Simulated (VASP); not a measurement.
# As3Se (P-3m1) in VASP: further runs, part 2 of 2

VASP 6.6.1. The steps go on from the part before.

### 4 Single point, PBE

This run uses another cell than the first one, of 29.40 Å³/atom.

The input, INCAR:

```
SYSTEM = As3Se
ALGO = Normal
EDIFF = 1E-6
ENCUT = 500
GGA = PE
GGA_COMPAT = .FALSE.
ISIF = 2
ISMEAR = 0
LASPH = .TRUE.
LCHARG = .FALSE.
LREAL = .FALSE.
LWAVE = .FALSE.
NBANDS = 31
NELM = 120
PREC = Accurate
SIGMA = 0.2
```

The input, KPOINTS:

```
k-points
0
G
  4 4 2
  0 0 0
```

The input, POSCAR:

```
As3Se
1.0
    4.5912955019      0.0000000028      0.0000000000
   -2.2956477534      3.9761785395      0.0000000000
    0.0000000000      0.0000000000     12.8826309929
As Se
6 2
Direct
    0.3333333333      0.6666666667      0.5155948513
    0.6666666667      0.3333333333      0.4844051487
    0.3333333333      0.6666666667      0.7054021119
    0.6666666667      0.3333333333      0.2945978881
    0.6666666667      0.3333333333      0.7514075613
    0.3333333333      0.6666666667      0.2485924387
    0.6666666667      0.3333333333      0.9284445660
    0.3333333333      0.6666666667      0.0715554340
```

Potentials or basis: VASP PAW PBE potentials, release 64 (As, Se).

Command:

```sh
$ cat potpaw_PBE.64/As/POTCAR potpaw_PBE.64/Se/POTCAR > POTCAR
$ mpirun -np 1 vasp_std > vasp.out
```

OUTCAR:

```text
SYSTEM = As3Se
   EDIFF = 1E-6
   ENCUT = 500
   GGA = PE
   ISIF = 2
   ISMEAR = 0
   LASPH = .TRUE.
   LREAL = .FALSE.
   NELM = 120
   PREC = Accurate

 ion  position               nearest neighbor table
   1  0.333  0.667  0.516-   3 2.45   2 2.68   2 2.68   2 2.68
   2  0.667  0.333  0.484-   4 2.45   1 2.68   1 2.68   1 2.68
   3  0.333  0.667  0.705-   1 2.45   5 2.72   5 2.72   5 2.72
   4  0.667  0.333  0.295-   2 2.45   6 2.72   6 2.72   6 2.72
   5  0.667  0.333  0.751-   7 2.28   3 2.72   3 2.72   3 2.72
   6  0.333  0.667  0.249-   8 2.28   4 2.72   4 2.72   4 2.72
   7  0.667  0.333  0.928-   5 2.28
   8  0.333  0.667  0.072-   6 2.28

  LATTYP: Found a hexagonal cell.
 ALAT       =     4.5912955019
 C/A-ratio  =     2.8058814745

  Lattice vectors:

 A1 = (   4.5912955019,   0.0000000028,   0.0000000000)
 A2 = (  -2.2956477534,   3.9761785395,   0.0000000000)
 A3 = (   0.0000000000,   0.0000000000,  12.8826309929)

Analysis of symmetry for initial positions (statically):
=====================================================================
 Subroutine PRICEL returns:
 Original cell was already a primitive cell.

 Routine SETGRP: Setting up the symmetry group for a
 hexagonal supercell.

 Subroutine GETGRP returns: Found 12 space group operations
 (whereof 12 operations were pure point group operations)
 out of a pool of 24 trial point group operations.

The static configuration has the point symmetry D_3d.

Analysis of symmetry for dynamics (positions and initial velocities):
=====================================================================
 Subroutine PRICEL returns:
 Original cell was already a primitive cell.

 Routine SETGRP: Setting up the symmetry group for a
 hexagonal supercell.

[... 121 lines left out ...]
  Fermi-wavevector in a.u.,A,eV,Ry     =   0.921912  1.742161 11.563882  0.849921
  Thomas-Fermi vector in A             =   2.047381
   LORBIT       =      0    0 simple, 1 ext, 2 COOP (PROOUT), +10 PAW based schemes
   GGA     = PE    functional components
   LHFCALC =     F    Hartree Fock is set to
   AEXX    =    0.0000 exact exchange contribution
   IVDW    =     0    specifies the selected vdW correction
   LEPSILON=     F    determine dielectric tensor
   LRPA    =     F    only Hartree local field effects (RPA)
 non-spin polarized calculation
 Gauss-broadening in eV      SIGMA  =   0.20
  energy-cutoff  :      500.00
  volume of cell :      235.18
 maximum number of plane-waves:      6041
 NGX is ok and might be reduce to    36
   NGX = 17   NGY = 17   NGZ = 47

 number of electron      41.9999996 magnetization

 Free energy of the ion-electron system (eV)
  ---------------------------------------------------
  ext. energy  EPLUGINS =         0.00000000
  ---------------------------------------------------
  free energy    TOTEN  =       -33.46479704 eV

  energy without entropy =      -33.36121148  energy(sigma->0) =      -33.41300426

 E-fermi :   2.3597     XC(G=0):  -8.3668

 val. band max:        2.3444466919   @ k =   0.2500   0.0000   0.5000
 cond. band min:       2.3806552398   @ k =   0.2500   0.0000   0.5000
 fundamental gap:      0.0362085480
 Fermi energy:         2.3597028475

 k-point     1 :       0.0000    0.0000    0.0000
  band No.  band energies     occupation
      1     -11.7959      2.00000
      2     -11.2796      2.00000
      3     -11.0074      2.00000
      4      -9.2674      2.00000
      5      -9.0070      2.00000
      6      -6.5223      2.00000
[... 261 lines left out ...]
     30       6.6041      0.00000
     31       6.9323      0.00000

------------------------ aborting loop because EDIFF is reached ----------------------------------------

  FORCE on cell =-STRESS in cart. coord.  units (eV):
  Direction    XX          YY          ZZ          XY          YZ          ZX
  --------------------------------------------------------------------------------------
  -------------------------------------------------------------------------------------
  Total        0.0990389      0.0990389      0.7635699     -0.0000000     -0.0000000      0.0000000
  in kB        0.6747000      0.6747000      5.2018004     -0.0000000     -0.0000000      0.0000000
  external PRESSURE =       2.1837335 kB  Pullay stress =       0.0000000 kB

 VOLUME and BASIS-vectors are now :
 -----------------------------------------------------------------------------
  energy-cutoff  :      500.00
  volume of cell :      235.18
      direct lattice vectors                 reciprocal lattice vectors
     4.591295502  0.000000003  0.000000000     0.217803450  0.125748881  0.000000000
    -2.295647753  3.976178540  0.000000000    -0.000000000  0.251497761  0.000000000
     0.000000000  0.000000000 12.882630993     0.000000000  0.000000000  0.077623895

 POSITION                                       TOTAL-FORCE (eV/Angst)
 -----------------------------------------------------------------------------------
     -0.00000      2.65079      6.64222        -0.000000     -0.000000     -0.011363
      2.29565      1.32539      6.24041         0.000000     -0.000000      0.011363
     -0.00000      2.65079      9.08744        -0.000000     -0.000000      0.078418
      2.29565      1.32539      3.79520        -0.000000      0.000000     -0.078418
      2.29565      1.32539      9.68011         0.000000      0.000000     -0.066278
     -0.00000      2.65079      3.20252        -0.000000     -0.000000      0.066278
      2.29565      1.32539     11.96081        -0.000000     -0.000000      0.001859
     -0.00000      2.65079      0.92182        -0.000000      0.000000     -0.001859
 -----------------------------------------------------------------------------------
    total drift:                               -0.000000      0.000000      0.000000

  FREE ENERGIE OF THE ION-ELECTRON SYSTEM (eV)
  ---------------------------------------------------
  free  energy   TOTEN  =       -33.4647970364 eV

  energy  without entropy=      -33.3612114806  energy(sigma->0) =      -33.41300426
```

OSZICAR:

```text
N       E                     dE             d eps       ncg     rms          rms(c)
DAV:   1     0.192821654599E+03    0.19282E+03   -0.15867E+04   496   0.108E+03
DAV:   2    -0.156685165450E+02   -0.20849E+03   -0.20176E+03   644   0.173E+02
DAV:   3    -0.336991263446E+02   -0.18031E+02   -0.17676E+02   624   0.545E+01
DAV:   4    -0.340500634484E+02   -0.35094E+00   -0.34927E+00   589   0.824E+00
DAV:   5    -0.340561464139E+02   -0.60830E-02   -0.60776E-02   633   0.996E-01    0.739E+00
DAV:   6    -0.337061302971E+02    0.35002E+00   -0.57179E+00   680   0.783E+00    0.500E+00
DAV:   7    -0.334903166379E+02    0.21581E+00   -0.15730E+00   628   0.469E+00    0.324E+00
DAV:   8    -0.334637100905E+02    0.26607E-01   -0.28140E-01   587   0.220E+00    0.414E-01
DAV:   9    -0.334635112145E+02    0.19888E-03   -0.19263E-02   626   0.584E-01    0.212E-01
DAV:  10    -0.334641105512E+02   -0.59934E-03   -0.27864E-03   641   0.213E-01    0.950E-02
DAV:  11    -0.334645680468E+02   -0.45750E-03   -0.53165E-04   568   0.956E-02    0.423E-02
DAV:  12    -0.334647668682E+02   -0.19882E-03   -0.20580E-04   604   0.575E-02    0.169E-02
DAV:  13    -0.334647895737E+02   -0.22706E-04   -0.33903E-05   582   0.242E-02    0.110E-02
DAV:  14    -0.334647951436E+02   -0.55699E-05   -0.86711E-06   618   0.114E-02    0.578E-03
DAV:  15    -0.334647961498E+02   -0.10061E-05   -0.74089E-07   370   0.355E-03    0.267E-03
DAV:  16    -0.334647970364E+02   -0.88661E-06   -0.11100E-06   440   0.411E-03
   1 F= -.33464797E+02 E0= -.33413004E+02  d E =-.103586E+00
```

Wall time 75 s (1 thread of Intel Xeon (Emerald Rapids), shared host); peak memory 0.35 GiB.

Results:

* Free energy: -33.4648 eV
* Pressure: 0.2 GPa
* Largest force: 0.078 eV/Å
* Band gap on the k mesh: zero (bands 21 and 22 overlap by 0.75 eV)

Forces on the atoms (eV/Å):
```
As   0.000  0.000 -0.011
As   0.000  0.000  0.011
As   0.000  0.000  0.078
As   0.000  0.000 -0.078
As   0.000  0.000 -0.066
As   0.000  0.000  0.066
Se   0.000  0.000  0.002
Se   0.000  0.000 -0.002
```

Levels at points of the mesh, in eV from the Fermi level:
```
           k point  band 17  band 18  band 19  band 20  band 21  band 22  band 23  band 24  band 25  band 26
(0.00, 0.00, 0.00)    -1.97    -1.95    -1.13    -1.13    -0.55    -0.55     0.68     0.68     1.27     1.27
(0.50, 0.00, 0.00)    -2.01    -1.78    -1.66    -0.67    -0.27    -0.07     1.75     2.00     2.76     2.91
(0.00, 0.00, 0.50)    -2.51    -1.84    -1.35    -1.35    -0.24    -0.24     0.35     0.35     1.62     1.62
(0.50, 0.00, 0.50)    -1.79    -1.64    -1.50    -1.36     0.09     0.23     1.88     2.05     2.44     2.53
```

Caveat: the k points lie up to 0.40 Å⁻¹ apart, too coarse for converged energies and pressures of a metal.

### 5 Overview

```csv
cell,k mesh,smearing,gap on the mesh (eV),pressure (GPa),largest force (eV/Å)
"a = 7.398, b = 7.398, c = 4.278 Å, angles 90.0, 90.0, 120.0°, 8 atoms, atomic positions A",3 × 3 × 4,gaussian 0.2 eV,none,0.2,0.02
"a = 7.398, b = 7.398, c = 4.278 Å, angles 90.0, 90.0, 120.0°, 8 atoms, atomic positions A",3 × 3 × 4,gaussian 0.1 eV,none,0.2,0.03
"a = 4.591, b = 4.591, c = 12.883 Å, angles 90.0, 90.0, 120.0°, 8 atoms, atomic positions B",4 × 4 × 2,gaussian 0.2 eV,none,0.2,0.08
```

Alike in all rows: task single point; level PBE; potentials or basis VASP PAW PBE potentials, release 64 (As, Se); no spin polarisation; cutoff (eV) 500.

Caveats: all runs use coarse meshes.

Absolute energies hang on the potentials; compare differences alone.

The gap in the log of VASP goes by the Fermi energy; the results here count the filled bands.